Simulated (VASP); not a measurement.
A run of VASP 6.6.1 is set up as follows.

The input POSCAR:

```
MnO
1.0
    0.0000000000      2.2230000000      2.2230000000
    2.2230000000      0.0000000000      2.2230000000
    2.2230000000      2.2230000000      0.0000000000
Mn O
1 1
Direct
    0.0000000000      0.0000000000      0.0000000000
    0.5000000000      0.5000000000      0.5000000000
```

INCAR.step1

```
SYSTEM = MnO
ALGO     = Normal         ! electronic algorithm
EDIFF    = 1E-5           ! SCF threshold, eV
EDIFFG   = -0.005         ! ionic threshold
ENCUT    = 660            ! plane-wave cutoff, eV
GGA      = PE             ! functional
GGA_COMPAT= .False.      
IBRION   = 2              ! ionic algorithm
ISIF     = 3              ! what is computed and relaxed
ISMEAR   = 0              ! smearing method
ISPIN    = 2              ! spin polarisation
LASPH    = .True.         ! aspherical terms in the spheres
LCHARG   = .False.        ! write CHGCAR
LMAXMIX  = 4              ! l up to which the mixer works
LREAL    = .False.        ! projectors in reciprocal space
LWAVE    = .True.         ! write WAVECAR
MAGMOM   = 4.69 0.28      ! initial moments
NELM     = 200            ! most SCF steps
NELMIN   = 4            
NSW      = 100            ! ionic steps
PREC     = Accurate       ! precision mode
SIGMA    = 0.1            ! smearing width, eV
```

File INCAR.step2:

```
SYSTEM = MnO
ALGO     = Normal         ! electronic algorithm
EDIFF    = 1E-7           ! SCF threshold, eV
EDIFFG   = -0.005         ! ionic threshold
ENCUT    = 660            ! plane-wave cutoff, eV
GGA_COMPAT= .False.      
IBRION   = 2              ! ionic algorithm
ISIF     = 3              ! what is computed and relaxed
ISMEAR   = 0              ! smearing method
ISPIN    = 2              ! spin polarisation
ISTART   = 1            
LASPH    = .True.         ! aspherical terms in the spheres
LCHARG   = .False.        ! write CHGCAR
LMAXMIX  = 4              ! l up to which the mixer works
LMIXTAU  = .True.       
LORBIT   = 11             ! projections on sites
LREAL    = .False.        ! projectors in reciprocal space
LWAVE    = .False.        ! write WAVECAR
MAGMOM   = 4.69 0.28      ! initial moments
METAGGA  = R2SCAN         ! meta-GGA
NELM     = 200            ! most SCF steps
NELMIN   = 4            
NSW      = 100            ! ionic steps
PREC     = Accurate       ! precision mode
SIGMA    = 0.1            ! smearing width, eV
```

The input KPOINTS:

```
k-points
0
Gamma
  16 16 16
  0 0 0
```

Potentials or basis: VASP PAW PBE potentials, release 64 (Mn_pv, O).

Launch:

```bash
$ cat potpaw_PBE.64/Mn_pv/POTCAR potpaw_PBE.64/O/POTCAR > POTCAR
$ cp INCAR.step1 INCAR
$ mpirun -np 1 vasp_std > vasp.out
$ cp INCAR.step2 INCAR
$ mpirun -np 1 vasp_std > vasp.out
```

**Question.** What does it give for the net moment?

**Answer.** 5.00 μB per cell.

**Question.** Estimate the site moments.

**Answer.** Mn +4.54; O +0.23 μB.

Final structure:
```yaml
crystal:
  lattice:
    - [0.00000, 2.22423, 2.22423]
    - [2.22423, 0.00000, 2.22423]
    - [2.22423, 2.22423, 0.00000]
  atoms:
    - { symbol: Mn, position: [0.00000, 0.00000, 0.00000] }
    - { symbol: O, position: [0.50000, 0.50000, 0.50000] }
```

Caveat: a cell with one magnetic atom can't hold antiferromagnetic order, which such compounds often take.

Run time: the r2SCAN cell relaxation behind this (2 atoms in its input) took 20 min on one MPI rank of virtual AMD Turin. The host was shared with other jobs, which can slow a run.
